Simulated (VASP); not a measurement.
Set up this calculation in VASP 6.6.1, as the native input.

```
Task                   : relaxation of cell and atoms
Functional             : PBE
Potentials or basis    : VASP PAW PBE potentials, release 64 (Te, Mo_sv)
Cutoff                 : 600 eV
k mesh                 : 2 × 2 × 6
Occupations            : gaussian, width 0.1 eV
Spin                   : no spin polarisation
Dipole correction      : no
Further INCAR settings : ALGO = Normal; EDIFF = 1e-06; IBRION = 2; EDIFFG = -0.04; NSW = 90; ISIF = 3
```

The structure of Te5Mo lies in POSCAR:

```
Te5Mo
1.0
    7.6013864721      0.0000000000      0.0000000000
    0.0000000000      7.6013864721      0.0000000000
    0.0000000000      0.0000000000      3.5346723146
Te Mo
5 1
Direct
    0.2880312259      0.0000000000      0.5000000000
    0.7119687741      0.0000000000      0.5000000000
    0.0000000000      0.2880312259      0.5000000000
    0.0000000000      0.7119687741      0.5000000000
    0.5000000000      0.5000000000      0.5000000000
    0.0000000000      0.0000000000      0.0000000000
```

The cell was generated, and may not be a known phase.

These files were run (other wordings do the same):

INCAR

```
PREC     = Accurate       # precision mode
ENCUT    = 600            # plane-wave cutoff, eV
EDIFF    = 1E-6           # SCF threshold, eV
ISMEAR   = 0              # smearing method
SIGMA    = 0.1            # smearing width, eV
LREAL    = False          # projectors in reciprocal space
LASPH    = True           # aspherical terms in the spheres
NELM     = 80             # most SCF steps
ALGO     = Normal         # electronic algorithm
ISIF     = 3              # what is computed and relaxed
LWAVE    = False          # write WAVECAR
LCHARG   = False          # write CHGCAR
GGA      = PE             # functional
IBRION   = 2              # ionic algorithm
NSW      = 90             # ionic steps
EDIFFG   = -0.04          # ionic threshold
```

KPOINTS

```
Automatic mesh
0
Gamma
  2 2 6
```

Potentials or basis: VASP PAW PBE potentials, release 64 (Te, Mo_sv).

The run is started by

```bash
$ cat potpaw_PBE.64/Te/POTCAR potpaw_PBE.64/Mo_sv/POTCAR > POTCAR
$ mpirun -np 1 vasp_std > vasp.out
```

It gave:

The relaxed volume is 32.81 Å³/atom, the relaxed cell is a = 7.543 Å, b = 7.543 Å, c = 3.460 Å, α = 90.00°, β = 90.00°, γ = 90.00° and the space group after relaxing (to 0.1 Å) is P4/mmm (No. 123). The energy gained by relaxing is 4.9 meV/atom, the ionic steps are 8 and the pressure after relaxing is 0.0 GPa. The largest force after relaxing is 0.010 eV/Å. The band gap on the k mesh is zero (bands 22 and 23 overlap by 1.04 eV).

Caveat: the k points lie up to 0.42 Å⁻¹ apart in the final cell, too coarse for converged energies and pressures of a metal; spin-orbit coupling is left out, which moves the levels of the heavy elements.

Wall time 11 min on 1 thread of Oxide Virtual Turin-like Processor, with other jobs on the host, peak memory 0.36 GiB.
